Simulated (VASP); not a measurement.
# ZnC2 (I4/mmm) in VASP: further runs

The runs below take ZnC2 through relaxation of cell and atoms, with PBE.

Program: VASP 6.6.1. These are calculated values, not measurements. Logs are shortened: lines on timing, memory, paths and dates and some standing lists are left out, and cuts for length are marked.

### 1 The cell of the first run

The structure is tetragonal, space group I4/mmm (No. 139). Conventional cell: a = 4.301 Å, b = 4.301 Å, c = 5.026 Å, α = 90.00°, β = 90.00°, γ = 90.00°. Within 2.5 Å of Zn (site symmetry 4/mmm) lie 2 C at 1.89 Å. C (site symmetry 4mm) has 1 C at 1.24 Å within 1.7 Å.

### 2 Relaxation of cell and atoms, PBE, target pressure 21 GPa, at which the enthalpy is minimised

INCAR reads:

```
SYSTEM = ZnC2
PREC = Accurate
ENCUT = 600
EDIFF = 1E-6
ISMEAR = 0
SIGMA = 0.01
LREAL = .FALSE.
LASPH = .TRUE.
NELM = 100
ALGO = Normal
ISIF = 3
LWAVE = .FALSE.
LCHARG = .FALSE.
GGA = PE
IBRION = 2
NSW = 80
EDIFFG = -0.001
PSTRESS = 210.0
```

KPOINTS reads:

```
regular mesh
0
G
  8 8 8
  0 0 0
```

POSCAR reads:

```
ZnC2
1.0
   -2.1502781349      2.1502781349      2.5131542088
    2.1502781349     -2.1502781349      2.5131542088
    2.1502781349      2.1502781349     -2.5131542088
Zn C
1 2
Direct
    0.0000000000      0.0000000000      0.0000000000
    0.6233051663      0.6233051663      0.0000000000
    0.3766948337      0.3766948337      0.0000000000
```

Potentials or basis: VASP PAW PBE potentials, release 64 (Zn, C).

Started as:

```console
> cat potpaw_PBE.64/Zn/POTCAR potpaw_PBE.64/C/POTCAR > POTCAR
> mpirun -np 1 vasp_std > vasp.out
```

OUTCAR:

```text
SYSTEM = ZnC2
   PREC = Accurate
   ENCUT = 600
   EDIFF = 1E-6
   ISMEAR = 0
   LREAL = .FALSE.
   LASPH = .TRUE.
   NELM = 100
   ISIF = 3
   GGA = PE
   IBRION = 2
   NSW = 80
   EDIFFG = -0.001
   PSTRESS = 210.0

 ion  position               nearest neighbor table
   1  0.000  0.000  0.000-   2 1.89   3 1.89
   2  0.623  0.623  0.000-   3 1.24   1 1.89
   3  0.377  0.377  0.000-   2 1.24   1 1.89

  LATTYP: Found a body centered tetragonal cell.
 ALAT       =     4.3005562698
 C/A-ratio  =     1.1687577379

  Lattice vectors:

 A1 = (  -2.1502781349,   2.1502781349,   2.5131542088)
 A2 = (   2.1502781349,  -2.1502781349,   2.5131542088)
 A3 = (   2.1502781349,   2.1502781349,  -2.5131542088)

Analysis of symmetry for initial positions (statically):
=====================================================================
 Subroutine PRICEL returns:
 Original cell was already a primitive cell.

 Routine SETGRP: Setting up the symmetry group for a
 body centered tetragonal supercell.

 Subroutine GETGRP returns: Found 16 space group operations
 (whereof 16 operations were pure point group operations)
 out of a pool of 16 trial point group operations.

The static configuration has the point symmetry D_4h.

Analysis of symmetry for dynamics (positions and initial velocities):
=====================================================================
 Subroutine PRICEL returns:
 Original cell was already a primitive cell.

 Routine SETGRP: Setting up the symmetry group for a
 body centered tetragonal supercell.

 Subroutine GETGRP returns: Found 16 space group operations
 (whereof 16 operations were pure point group operations)
 out of a pool of 16 trial point group operations.

The dynamic configuration has the point symmetry D_4h.

 Subroutine INISYM returns: Found 16 space group operations
 (whereof 16 operations are pure point group operations),
 and found     1 'primitive' translations

----------------------------------------------------------------------------------------

                                     Primitive cell

  volume of cell :      46.4802

  direct lattice vectors                    reciprocal lattice vectors
    -2.150278135  2.150278135  2.513154209     0.000000000  0.232528059  0.198953171
     2.150278135 -2.150278135  2.513154209     0.232528059  0.000000000  0.198953171
     2.150278135  2.150278135 -2.513154209     0.232528059  0.232528059  0.000000000

  length of vectors
     3.945039441  3.945039441  3.945039441     0.306025591  0.306025591  0.328844334

  position of ions in fractional coordinates (direct lattice)
     0.000000000  0.000000000  0.000000000
     0.623305166  0.623305166  0.000000000
     0.376694834  0.376694834  0.000000000

  ion indices of the primitive-cell ions
   primitive index   ion index
                 1           1
                 2           2
                 3           3

----------------------------------------------------------------------------------------

 KPOINTS: regular mesh

Automatic generation of k-mesh.
 Grid dimensions read from file:
 generate k-points for:    8    8    8

 Generating k-lattice:

  Cartesian coordinates                     Fractional coordinates (reciprocal lattice)
     0.000000000  0.029066007  0.024869146     0.125000000  0.000000000  0.000000000
     0.029066007  0.000000000  0.024869146     0.000000000  0.125000000  0.000000000
     0.029066007  0.029066007  0.000000000     0.000000000  0.000000000  0.125000000

  Length of vectors
     0.038253199  0.038253199  0.041105542

  Shift w.r.t. Gamma in fractional coordinates (k-lattice)
     0.000000000  0.000000000  0.000000000

 Subroutine IBZKPT returns following result:
 ===========================================

 Found     59 irreducible k-points:

 Following reciprocal coordinates:
            Coordinates               Weight
  0.000000  0.000000  0.000000      1.000000
  0.125000  0.000000  0.000000      8.000000
  0.250000  0.000000  0.000000      8.000000
  0.375000  0.000000  0.000000      8.000000
  0.500000  0.000000  0.000000      4.000000
  0.125000  0.125000  0.000000      8.000000
[... 16 lines left out ...]
  0.250000  0.125000  0.125000     16.000000
  0.375000  0.125000  0.125000      8.000000
 [... further k-points ...]
   k-points           NKPTS =     59   k-points in BZ     NKDIM =     59   number of bands    NBANDS=     14
   number of dos      NEDOS =    301   number of ions     NIONS =      3
   total plane-waves  NPLWV =  32768
   dimension x,y,z NGX =    32 NGY =   32 NGZ =   32
   dimension x,y,z NGXF=    64 NGYF=   64 NGZF=   64
   ions per type =               1   2
   NGX,Y,Z   is equivalent  to a cutoff of  13.48, 13.48, 13.48 a.u.
   NGXF,Y,Z  is equivalent  to a cutoff of  26.97, 26.97, 26.97 a.u.
 SYSTEM =  ZnC2
   PREC   = accura    normal or accurate (medium, high low for compatibility)
   ISTART =      0    job   : 0-new  1-cont  2-samecut
   ICHARG =      2    charge: 1-file 2-atom 10-const
   ISPIN  =      1    spin polarized calculation?
   LNONCOLLINEAR =      F non collinear calculations
   LSORBIT =      F    spin-orbit coupling
   LASPH  =      T    aspherical Exc in radial PAW
   ENCUT  =  600.0 eV  44.10 Ry    6.64 a.u.   7.88  7.88  7.88*2*pi/ulx,y,z
   NELM   =    100;   NELMIN=  2; NELMDL= -5     # of ELM steps
   EDIFF  = 0.1E-05   stopping-criterion for ELM
   LREAL  =      F    real-space projection
   EDIFFG = -.1E-02   stopping-criterion for IOM
   NSW    =     80    number of steps for IOM
   IBRION =      2    ionic relax: 0-MD 1-quasi-New 2-CG
   NFREE  =      1    steps in history (QN), initial steepest desc. (CG)
   ISIF   =      3    stress and relaxation
   ISYM   =      2    0-nonsym 1-usesym 2-fastsym
   POTIM  = 0.5000    time-step for ionic-motion
   TEBEG  =    0.0;   TEEND  =   0.0 temperature during run
   PSTRESS=  210.0 pullay stress
   NELECT =      20.0000    total number of electrons
   NUPDOWN=      -1.0000    fix difference up-down
   EMIN   =  10.00;   EMAX   =-10.00  energy-range for DOS
   EFERMI =   0.00;   METHOD = LEGACY
   ISMEAR =     0;   SIGMA  =   0.01  broadening in eV -4-tet -1-fermi 0-gaus
   EFERMI_NEDOS =   21; number of points for ismear=-14 and -15
   IALGO  =     38    algorithm
   IMIX   =      4    mixing-type and parameters
     AMIX     =   0.40;   BMIX     =  1.00
     AMIX_MAG =   1.60;   BMIX_MAG =  1.00
  volume/ion in A,a.u.               =      15.49       104.55
  Fermi-wavevector in a.u.,A,eV,Ry     =   1.235934  2.335577 20.783354  1.527533
  Thomas-Fermi vector in A             =   2.370563
   LORBIT       =      0    0 simple, 1 ext, 2 COOP (PROOUT), +10 PAW based schemes
   GGA     = PE    functional components
   LHFCALC =     F    Hartree Fock is set to
   AEXX    =    0.0000 exact exchange contribution
   IVDW    =     0    specifies the selected vdW correction
   LEPSILON=     F    determine dielectric tensor
   LRPA    =     F    only Hartree local field effects (RPA)
 conjugate gradient relaxation of ions
 non-spin polarized calculation
 Gauss-broadening in eV      SIGMA  =   0.01
  energy-cutoff  :      600.00
  volume of cell :       46.48
 maximum number of plane-waves:      1568
   NGX = 15   NGY = 15   NGZ = 15

--------------------------------------- Ionic step        1  -------------------------------------------

 number of electron      19.9999993 magnetization

 Free energy of the ion-electron system (eV)
  ---------------------------------------------------
  ext. energy  EPLUGINS =         0.00000000
  ---------------------------------------------------
  free energy    TOTEN  =       -16.85271739 eV

  energy without entropy =      -16.85271739  energy(sigma->0) =      -16.85271739

 E-fermi :  -0.7561     XC(G=0):  -9.1655

 val. band max:       -0.8242684049   @ k =  -0.1250   0.2500   0.1250
 cond. band min:       2.8993953053   @ k =   0.5000   0.0000   0.0000
 fundamental gap:      3.7236637103
 Fermi energy:        -0.7560681528

 k-point     1 :       0.0000    0.0000    0.0000
  band No.  band energies     occupation
      1     -13.3258      2.00000
      2      -7.0567      2.00000
      3      -6.0772      2.00000
      4      -6.0772      2.00000
      5      -5.9814      2.00000
      6      -5.9522      2.00000
      7      -4.2404      2.00000
      8      -4.1361      2.00000
      9      -0.9721      2.00000
     10      -0.9721      2.00000
     11       4.7813      0.00000
     12       4.7813      0.00000
[... 1325 lines left out ...]
  band No.  band energies     occupation
      1     -10.8046      2.00000
      2      -5.8549      2.00000
      3      -3.7279      2.00000
      4      -3.6158      2.00000
      5      -2.9959      2.00000
      6      -2.9620      2.00000
      7      -2.1166      2.00000
      8      -0.6589      2.00000
      9       0.4359      2.00000
     10       0.9411      2.00000
     11       7.0286      0.00000
     12       7.2089      0.00000
     13      10.0559      0.00000
     14      12.2511      0.00000

 [... further k-points ...]

[... ionic steps 4 to 39 ...]

--------------------------------------- Ionic step       40  -------------------------------------------

 number of electron      20.0000004 magnetization

------------------------ aborting loop because EDIFF is reached ----------------------------------------

  FORCE on cell =-STRESS in cart. coord.  units (eV):
  Direction    XX          YY          ZZ          XY          YZ          ZX
  --------------------------------------------------------------------------------------
  -------------------------------------------------------------------------------------
  Total        4.0618562      4.0618562      4.0571818      0.0000000      0.0000000      0.0000000
  in kB      209.9435917    209.9435917    209.7019907      0.0000000      0.0000000      0.0000000
  external PRESSURE =      -0.1369419 kB  Pullay stress =     210.0000000 kB
[... 63 lines left out ...]
  enthalpy is  TOTEN    =       -12.1864297221 eV   P V=        4.0629381494

--------------------------------------- Ionic step       42  -------------------------------------------

 number of electron      20.0000004 magnetization

 Free energy of the ion-electron system (eV)
  ---------------------------------------------------
  ext. energy  EPLUGINS =         0.00000000
  ---------------------------------------------------
  free energy    TOTEN  =       -16.24934563 eV

  energy without entropy =      -16.24934563  energy(sigma->0) =      -16.24934563

 E-fermi :   3.5181     XC(G=0): -11.3935

 val. band max:        3.4651660065   @ k =  -0.2500   0.2500   0.2500
 cond. band min:       5.1413005697   @ k =   0.5000   0.5000   0.0000
 fundamental gap:      1.6761345632
 Fermi energy:         3.5180958137

 k-point     1 :       0.0000    0.0000    0.0000
  band No.  band energies     occupation
      1     -12.1608      2.00000
      2      -4.3097      2.00000
      3      -3.0493      2.00000
      4      -3.0493      2.00000
      5      -2.9071      2.00000
      6      -2.8485      2.00000
      7      -1.1158      2.00000
      8       0.0139      2.00000
      9       1.7851      2.00000
     10       1.7851      2.00000
     11       7.1637      0.00000
     12       7.1637      0.00000
[... 423 lines left out ...]
  FREE ENERGIE OF THE ION-ELECTRON SYSTEM (eV)
  ---------------------------------------------------
  free  energy   TOTEN  =       -16.2493456291 eV

  energy  without entropy=      -16.2493456291  energy(sigma->0) =      -16.24934563

  enthalpy is  TOTEN    =       -12.1864297584 eV   P V=        4.0629158707

 reached required accuracy - stopping structural energy minimisation
```

Wall time 6.2 min (1 thread of AMD EPYC 9R45 (Zen 5), shared host); peak memory 0.19 GiB.

What came out:

- Free energy: -16.2493 eV
- Relaxed volume: 10.33 Å³/atom
- Relaxed cell: a = 3.544 Å, b = 3.544 Å, c = 3.544 Å, α = 120.96°, β = 120.96°, γ = 88.35°
- Space group after relaxing (to 0.05 Å): I4/mmm (No. 139)
- Energy change on relaxing (the enthalpy is what falls): +201.1 meV/atom
- Ionic steps: 42
- Pressure after relaxing: 21.0 GPa
- Band gap on the k mesh: 1.68 eV, indirect (least direct gap 3.61 eV)

The path:
```tsv
step	energy change (eV)	largest force (eV/Å)	pressure (GPa)	volume (Å³)
1	0.0000	0.0411	0.24	46.48
3	0.3705	4.0306	21.12	39.98
5	0.5570	3.1356	22.74	36.27
7	0.5939	1.9180	22.53	31.56
9	0.6617	1.7663	27.21	30.75
11	0.6067	0.0008	21.94	30.98
13	0.5884	0.0671	20.86	31.11
15	0.5892	0.0555	20.98	31.11
17	0.5910	0.0178	20.63	31.09
19	0.6004	0.0386	20.84	31.02
21	0.6054	0.0076	21.17	30.98
23	0.6045	0.0097	21.11	30.99
25	0.6044	0.0114	21.08	30.99
27	0.6029	0.0066	20.95	31.00
29	0.6032	0.0035	21.00	31.00
31	0.6031	0.0038	20.98	31.00
33	0.6032	0.0048	20.97	31.00
35	0.6033	0.0009	20.97	31.00
37	0.6033	0.0000	20.98	31.00
39	0.6034	0.0002	21.02	31.00
41	0.6034	0.0005	20.99	31.00
42	0.6034	0.0003	21.00	31.00
```

Final structure:
```xyz
3
Lattice="-1.7462 1.7462 2.5416 1.7462 -1.7462 2.5416 1.7462 1.7462 -2.5416" Properties=species:S:1:pos:R:3 pbc="T T T"
Zn    0.0000    0.0000    0.0000
C     0.0000    0.0000    3.1632
C     0.0000    0.0000    1.9200
```

Caveat: the cell is relaxed towards a set pressure, so the enthalpy falls and the energy may rise; the volume moved by over 15 % at a fixed basis, so the end points are rough.

(Continued in part 2 of 3.)
